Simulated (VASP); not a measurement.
Here is a VASP 6.6.1 calculation.

Contents of INCAR:

```
SYSTEM = Te
  PREC = Accurate
  ENCUT = 520
  EDIFF = 1E-7
  ISMEAR = -1
  SIGMA = 0.05
  LREAL = .False.
  LASPH = .True.
  NELM = 60
  ALGO = Normal
  ISIF = 2
  LWAVE = .False.
  LCHARG = .False.
  GGA = PE
  IVDW = 12
  NBANDS = 16
```

The input KPOINTS:

```
Automatic mesh
0
Gamma
  7 7 5
  0 0 0
```

File POSCAR:

```
Te
1.0
    4.3223878216      0.0000000000      0.0000000000
   -2.1611939108      3.7432976585      0.0000000000
    0.0000000000      0.0000000000      5.9627936553
Te
3
Direct
    0.7157311482      0.7157311482      0.0000000000
    0.0000000000      0.2842688518      0.6666666667
    0.2842688518      0.0000000000      0.3333333333
```

Potentials or basis: VASP PAW PBE potentials, release 64 (Te).

Run with:

```bash
$ cat potpaw_PBE.64/Te/POTCAR > POTCAR
$ mpirun -np 1 vasp_std > vasp.out
```

(1) What does it give for the dispersion energy per atom?

(2) Estimate the largest force.

Answers

(1) -0.456 eV.

(2) 0.011 eV/Å.

Time and hardware: the PBE+D3(BJ) single point behind this (3 atoms in its input) took 26 s of wall time on one MPI rank of Intel Xeon Platinum 8488C (Sapphire Rapids). The host was shared, so the time is rough.
